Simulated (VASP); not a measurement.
Input of a VASP 6.6.1 run:

Contents of INCAR:

```
  ALGO = Normal
  EDIFF = 1E-6
  ENCUT = 520
  GGA = PE
  ISIF = 2
  ISMEAR = -1
  LASPH = T
  LCHARG = T
  LELF = T
  LREAL = F
  LVHAR = T
  LWAVE = F
  NBANDS = 22
  NELM = 80
  PREC = Accurate
  SIGMA = 0.06122561905347299
```

Contents of KPOINTS:

```
k-points
0
Gamma
  16 16 16
```

Contents of POSCAR:

```
Ce2O
1.0
    0.0000000000      3.0179573120      3.0179573120
    3.0179573120      0.0000000000      3.0179573120
    3.0179573120      3.0179573120      0.0000000000
Ce O
2 1
Direct
    0.2500000000      0.2500000000      0.2500000000
    0.7500000000      0.7500000000      0.7500000000
    0.0000000000      0.0000000000      0.0000000000
```

Potentials or basis: VASP PAW PBE potentials, release 64 (Ce, O).

The run is started by

```sh
$ cat potpaw_PBE.64/Ce/POTCAR potpaw_PBE.64/O/POTCAR > POTCAR
$ mpirun -np 1 vasp_std > vasp.out
```

Problem. Estimate the pressure.

Solution. 1.7 GPa.

Problem. What does it give for the band gap on the k mesh?

Solution. Zero (band 15 reaches 10.40 eV, above the bottom of band 16 at 10.31 eV).

Caveat: spin-orbit coupling is left out, which moves the levels of the heavy elements; the run has no spin polarisation; without U or exact exchange the f levels are misplaced, which can close gaps and shift moments and volumes. Spin polarisation is off, so any magnetic state and its effect on volume and gap are missing.

Run time: the PBE single point behind this (3 atoms in its input) took 6 min of wall time on one MPI rank of virtual AMD Turin. The host was shared with other jobs, which can slow a run.
